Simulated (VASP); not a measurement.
# Al2O3 (R3m) in VASP: further runs

The runs below take Al2O3 through single point, with PBEsol.

All numbers are computed with VASP 6.6.1; they aren't measurements. Logs are shortened: lines on timing, memory, paths and dates and some standing lists are left out, and cuts for length are marked.

**1. The cell of the first run**

It takes space group R3m (No. 160, trigonal). The conventional cell has a = 2.977 Å, b = 2.977 Å, c = 17.779 Å, α = 90.00°, β = 90.00°, γ = 120.00°. Within 2.5 Å of Al (site symmetry 3m) lie 6 O at 1.91 to 2.04 Å. Al (site symmetry 3m) has 5 O at 1.72 to 2.01 Å within 2.3 Å. Within 2.3 Å of O (site symmetry 3m) lie 3 Al at 1.72 Å. Within 2.7 Å of O (site symmetry 3m) lie 4 Al at 1.98 to 2.04 Å and 6 O at 2.59 to 2.64 Å. O (site symmetry 3m) has 4 Al at 1.91 to 2.01 Å and 6 O at 2.59 to 2.62 Å within 2.7 Å.

**2. Single point, PBEsol**

INCAR reads:

```
SYSTEM = Al2O3
ALGO     = Normal         ! electronic algorithm
EDIFF    = 1E-6           ! SCF threshold, eV
ENCUT    = 600            ! plane-wave cutoff, eV
GGA      = PS             ! functional
GGA_COMPAT= .False.      
ISIF     = 2              ! what is computed and relaxed
ISMEAR   = 0              ! smearing method
LASPH    = .True.         ! aspherical terms in the spheres
LCHARG   = .True.         ! write CHGCAR
LELF     = .True.         ! ELF
LREAL    = .False.        ! projectors in reciprocal space
LVHAR    = .True.       
LWAVE    = .False.        ! write WAVECAR
NBANDS   = 20             ! bands
NELM     = 120            ! most SCF steps
PREC     = Accurate       ! precision mode
SIGMA    = 0.05           ! smearing width, eV
```

KPOINTS reads:

```
k-points
0
Gamma
  9 9 9
  0 0 0
```

POSCAR reads:

```
Al2O3
1.0
    1.4882922619      0.8592659380      5.9264790066
   -1.4882922619      0.8592659380      5.9264790066
    0.0000000000     -1.7185318762      5.9264790065
Al O
2 3
Direct
    0.8130995271      0.8130995271      0.8130995271
    0.3067220637      0.3067220637      0.3067220637
    0.9717869623      0.9717869623      0.9717869623
    0.4178883852      0.4178883852      0.4178883852
    0.1935353343      0.1935353343      0.1935353343
```

Potentials or basis: VASP PAW PBE potentials, release 64 (Al, O).

The run is started by

```bash
$ cat potpaw_PBE.64/Al/POTCAR potpaw_PBE.64/O/POTCAR > POTCAR
$ mpirun -np 1 vasp_std > vasp.out
```

OUTCAR:

```text
SYSTEM = Al2O3
   EDIFF = 1E-6
   ENCUT = 600
   GGA = PS
   ISIF = 2
   ISMEAR = 0
   LASPH = .True.
   LREAL = .False.
   NELM = 120
   PREC = Accurate

 ion  position               nearest neighbor table
   1  0.813  0.813  0.813-   5 1.91   5 1.91   5 1.91   4 2.04   4 2.04   4 2.04   2 3.33   2 3.33
                             2 3.33
   2  0.307  0.307  0.307-   3 1.72   3 1.72   3 1.72   4 1.98   5 2.01   1 3.33   1 3.33   1 3.33

   3  0.972  0.972  0.972-   2 1.72   2 1.72   2 1.72
   4  0.418  0.418  0.418-   2 1.98   1 2.04   1 2.04   1 2.04
   5  0.194  0.194  0.194-   1 1.91   1 1.91   1 1.91   2 2.01

  LATTYP: Found a trigonal (rhomboedric) cell.
 ALAT       =     6.1706162759
 COS(alpha) =     0.8836545611

  Lattice vectors:

 A1 = (   1.4882922619,   0.8592659380,   5.9264790066)
 A2 = (  -1.4882922619,   0.8592659380,   5.9264790066)
 A3 = (   0.0000000000,  -1.7185318762,   5.9264790065)

Analysis of symmetry for initial positions (statically):
=====================================================================
 Subroutine PRICEL returns:
 Original cell was already a primitive cell.

 Routine SETGRP: Setting up the symmetry group for a
 trigonal (rhombohedral) supercell.

 Subroutine GETGRP returns: Found  6 space group operations
 (whereof  6 operations were pure point group operations)
 out of a pool of 12 trial point group operations.

The static configuration has the point symmetry C_3v.

Analysis of symmetry for dynamics (positions and initial velocities):
=====================================================================
 Subroutine PRICEL returns:
 Original cell was already a primitive cell.

 Routine SETGRP: Setting up the symmetry group for a
 trigonal (rhombohedral) supercell.

 Subroutine GETGRP returns: Found  6 space group operations
 (whereof  6 operations were pure point group operations)
 out of a pool of 12 trial point group operations.

The dynamic configuration has the point symmetry C_3v.

 Subroutine INISYM returns: Found  6 space group operations
 (whereof  6 operations are pure point group operations),
 and found     1 'primitive' translations

----------------------------------------------------------------------------------------

                                     Primitive cell

  volume of cell :      45.4741

  direct lattice vectors                    reciprocal lattice vectors
     1.488292262  0.859265938  5.926479007     0.335955519  0.193964010  0.056244751
    -1.488292262  0.859265938  5.926479007    -0.335955519  0.193964010  0.056244751
     0.000000000 -1.718531876  5.926479007     0.000000000 -0.387928019  0.056244751

  length of vectors
     6.170616276  6.170616276  6.170616276     0.391984209  0.391984209  0.391984209

  position of ions in fractional coordinates (direct lattice)
     0.813099527  0.813099527  0.813099527
     0.306722064  0.306722064  0.306722064
     0.971786962  0.971786962  0.971786962
     0.417888385  0.417888385  0.417888385
     0.193535334  0.193535334  0.193535334

  ion indices of the primitive-cell ions
   primitive index   ion index
                 1           1
                 2           2
                 3           3
                 4           4
                 5           5

----------------------------------------------------------------------------------------

 KPOINTS: k-points

Automatic generation of k-mesh.
 Grid dimensions read from file:
 generate k-points for:    9    9    9

 Generating k-lattice:

  Cartesian coordinates                     Fractional coordinates (reciprocal lattice)
     0.037328391  0.021551557  0.006249417     0.111111111 -0.000000000  0.000000000
    -0.037328391  0.021551557  0.006249417    -0.000000000  0.111111111  0.000000000
     0.000000000 -0.043103113  0.006249417     0.000000000  0.000000000  0.111111111

  Length of vectors
     0.043553801  0.043553801  0.043553801

  Shift w.r.t. Gamma in fractional coordinates (k-lattice)
     0.000000000  0.000000000  0.000000000

 Subroutine IBZKPT returns following result:
 ===========================================

 Found     85 irreducible k-points:

 Following reciprocal coordinates:
            Coordinates               Weight
  0.000000  0.000000  0.000000      1.000000
  0.111111  0.000000  0.000000      6.000000
  0.222222  0.000000  0.000000      6.000000
  0.333333  0.000000  0.000000      6.000000
  0.444444  0.000000  0.000000      6.000000
  0.111111  0.111111  0.000000      6.000000
[... 16 lines left out ...]
 -0.333333  0.333333  0.000000      6.000000
  0.444444  0.444444  0.000000      6.000000
 [... further k-points ...]
   k-points           NKPTS =     85   k-points in BZ     NKDIM =     85   number of bands    NBANDS=     20
   number of dos      NEDOS =    301   number of ions     NIONS =      5
   total plane-waves  NPLWV = 125000
   dimension x,y,z NGX =    50 NGY =   50 NGZ =   50
   dimension x,y,z NGXF=   100 NGYF=  100 NGZF=  100
   ions per type =               2   3
   NGX,Y,Z   is equivalent  to a cutoff of  13.47, 13.47, 13.47 a.u.
   NGXF,Y,Z  is equivalent  to a cutoff of  26.94, 26.94, 26.94 a.u.
 SYSTEM =  Al2O3
   PREC   = accura    normal or accurate (medium, high low for compatibility)
   ISTART =      0    job   : 0-new  1-cont  2-samecut
   ICHARG =      2    charge: 1-file 2-atom 10-const
   ISPIN  =      1    spin polarized calculation?
   LNONCOLLINEAR =      F non collinear calculations
   LSORBIT =      F    spin-orbit coupling
   LASPH  =      T    aspherical Exc in radial PAW
   ENCUT  =  600.0 eV  44.10 Ry    6.64 a.u.  12.32 12.32 12.32*2*pi/ulx,y,z
   NELM   =    120;   NELMIN=  2; NELMDL= -5     # of ELM steps
   EDIFF  = 0.1E-05   stopping-criterion for ELM
   LREAL  =      F    real-space projection
[... 7 lines left out ...]
   TEBEG  =    0.0;   TEEND  =   0.0 temperature during run
   PSTRESS=    0.0 pullay stress
   NELECT =      24.0000    total number of electrons
   NUPDOWN=      -1.0000    fix difference up-down
   EMIN   =  10.00;   EMAX   =-10.00  energy-range for DOS
   EFERMI =   0.00;   METHOD = LEGACY
   ISMEAR =     0;   SIGMA  =   0.05  broadening in eV -4-tet -1-fermi 0-gaus
   EFERMI_NEDOS =   21; number of points for ismear=-14 and -15
   IALGO  =     38    algorithm
   IMIX   =      4    mixing-type and parameters
     AMIX     =   0.40;   BMIX     =  1.00
     AMIX_MAG =   1.60;   BMIX_MAG =  1.00
  volume/ion in A,a.u.               =       9.09        61.37
  Fermi-wavevector in a.u.,A,eV,Ry     =   1.322992  2.500093 23.814393  1.750309
  Thomas-Fermi vector in A             =   2.452633
   LORBIT       =      0    0 simple, 1 ext, 2 COOP (PROOUT), +10 PAW based schemes
   GGA     = PS    functional components
   LHFCALC =     F    Hartree Fock is set to
   AEXX    =    0.0000 exact exchange contribution
   IVDW    =     0    specifies the selected vdW correction
   LEPSILON=     F    determine dielectric tensor
   LRPA    =     F    only Hartree local field effects (RPA)
 non-spin polarized calculation
 Gauss-broadening in eV      SIGMA  =   0.05
  energy-cutoff  :      600.00
  volume of cell :       45.47
 maximum number of plane-waves:      1532
 NGX is ok and might be reduce to    50
   NGX = 25   NGY = 25   NGZ = 25

 number of electron      23.9999999 magnetization

 Free energy of the ion-electron system (eV)
  ---------------------------------------------------
  ext. energy  EPLUGINS =         0.00000000
  ---------------------------------------------------
  free energy    TOTEN  =       -38.60202521 eV

  energy without entropy =      -38.60202521  energy(sigma->0) =      -38.60202521

 E-fermi :   6.2678     XC(G=0): -11.5559

 val. band max:        6.0460780914   @ k =   0.0000   0.0000   0.0000
 cond. band min:      10.2350550617   @ k =   0.0000   0.0000   0.0000
 fundamental gap:      4.1889769704
 Fermi energy:         6.2678468645

 k-point     1 :       0.0000    0.0000    0.0000
  band No.  band energies     occupation
      1     -13.9401      2.00000
      2     -12.2347      2.00000
      3     -10.3697      2.00000
      4       0.9027      2.00000
      5       1.5021      2.00000
      6       1.8759      2.00000
[... 12 lines left out ...]
     19      20.1934      0.00000
     20      20.1934      0.00000

 k-point     2 :       0.1111    0.0000    0.0000
  band No.  band energies     occupation
      1     -13.8166      2.00000
      2     -12.1556      2.00000
      3     -10.3058      2.00000
      4       0.6085      2.00000
      5       1.2908      2.00000
      6       1.8024      2.00000
[... 12 lines left out ...]
     19      19.4865      0.00000
     20      20.5257      0.00000

 k-point     3 :       0.2222    0.0000    0.0000
  band No.  band energies     occupation
      1     -13.4814      2.00000
      2     -11.9452      2.00000
      3     -10.1513      2.00000
      4      -0.1750      2.00000
      5       0.9778      2.00000
      6       1.6241      2.00000
[... 12 lines left out ...]
     19      19.9345      0.00000
     20      20.0568      0.00000

 k-point     4 :       0.3333    0.0000    0.0000
  band No.  band energies     occupation
      1     -13.0501      2.00000
      2     -11.6835      2.00000
      3     -10.0004      2.00000
      4      -1.0154      2.00000
      5       0.4365      2.00000
      6       1.4337      2.00000
[... 12 lines left out ...]
     19      19.6036      0.00000
     20      21.0579      0.00000

 k-point     5 :       0.4444    0.0000    0.0000
  band No.  band energies     occupation
      1     -12.7289      2.00000
      2     -11.4940      2.00000
      3      -9.9309      2.00000
      4      -1.5371      2.00000
      5      -0.0125      2.00000
      6       1.2180      2.00000
[... 12 lines left out ...]
     19      20.0110      0.00000
     20      20.8646      0.00000
[... 353 lines left out ...]
      6       0.8303      2.00000
[... 12 lines left out ...]
     19      19.4055      0.00000
     20      20.8192      0.00000

 k-point    22 :      -0.4444    0.3333   -0.0000
  band No.  band energies     occupation
      1     -12.5962      2.00000
      2     -11.4182      2.00000
      3      -9.8850      2.00000
      4      -1.1388      2.00000
      5      -0.0039      2.00000
      6       0.3689      2.00000
[... 12 lines left out ...]
     19      19.5091      0.00000
     20      20.6569      0.00000

 k-point    23 :      -0.3333    0.3333    0.0000
  band No.  band energies     occupation
      1     -12.5163      2.00000
      2     -11.3592      2.00000
      3      -9.8604      2.00000
      4      -0.7689      2.00000
      5      -0.5746      2.00000
      6       0.4714      2.00000
[... 12 lines left out ...]
     19      20.0350      0.00000
     20      20.4531      0.00000

 k-point    24 :       0.4444    0.4444    0.0000
  band No.  band energies     occupation
      1     -12.7157      2.00000
      2     -11.5152      2.00000
      3      -9.9271      2.00000
      4      -1.5253      2.00000
      5      -0.0803      2.00000
      6       1.2678      2.00000
[... 12 lines left out ...]
     19      19.5715      0.00000
     20      21.2781      0.00000

 [... further k-points ...]
[... 5 lines left out ...]
  --------------------------------------------------------------------------------------
  -------------------------------------------------------------------------------------
  Total        2.2600142      2.2600142     -2.8295009      0.0000000      0.0000000      0.0000000
  in kB       79.6265553     79.6265553    -99.6911478      0.0000000      0.0000000      0.0000000
  external PRESSURE =      19.8539876 kB  Pullay stress =       0.0000000 kB

 VOLUME and BASIS-vectors are now :
 -----------------------------------------------------------------------------
  energy-cutoff  :      600.00
  volume of cell :       45.47
      direct lattice vectors                 reciprocal lattice vectors
     1.488292262  0.859265938  5.926479007     0.335955519  0.193964010  0.056244751
    -1.488292262  0.859265938  5.926479007    -0.335955519  0.193964010  0.056244751
     0.000000000 -1.718531876  5.926479007     0.000000000 -0.387928019  0.056244751

 POSITION                                       TOTAL-FORCE (eV/Angst)
 -----------------------------------------------------------------------------------
      0.00000     -0.00000     14.45645         0.000000      0.000000     -2.500857
      0.00000     -0.00000      5.45335         0.000000     -0.000000      1.240430
      0.00000     -0.00000     17.27783         0.000000      0.000000     -0.466114
      0.00000     -0.00000      7.42982         0.000000     -0.000000      0.655751
      0.00000     -0.00000      3.44095         0.000000     -0.000000      1.070790
 -----------------------------------------------------------------------------------
    total drift:                               -0.000000      0.000000     -0.000182

  FREE ENERGIE OF THE ION-ELECTRON SYSTEM (eV)
  ---------------------------------------------------
  free  energy   TOTEN  =       -38.6020252052 eV

  energy  without entropy=      -38.6020252052  energy(sigma->0) =      -38.60202521
```

Run time: 9.3 min. Hardware: 1 thread of Intel Xeon 8259CL, shared host; peak memory 0.36 GiB.

Results:

```
Free energy            : -38.6020 eV
Pressure               : 2.0 GPa
Largest force          : 2.501 eV/Å
Band gap on the k mesh : 4.19 eV
```

Forces on the atoms (eV/Å):
```
Al   0.000  0.000 -2.501
Al   0.000  0.000  1.240
O    0.000  0.000 -0.466
O    0.000  0.000  0.656
O    0.000  0.000  1.071
```

Stress tensor (GPa, compression positive):
```
 7.96  0.00  0.00
 0.00  7.96  0.00
 0.00  0.00 -9.97
```

Levels at points of the mesh, in eV from the valence-band top:
```tsv
k point	band 10	band 11	band 12	band 13	band 14	band 15
(0.00, 0.00, 0.00)	-0.23	-0.23	0.00	4.19	7.34	8.13
```

Caveat: the stress differs along the axes, from -10 to 8 GPa; the PAW data sets were made with another functional, which shifts forces and pressure a little.

(Continued in part 2 of 3.)
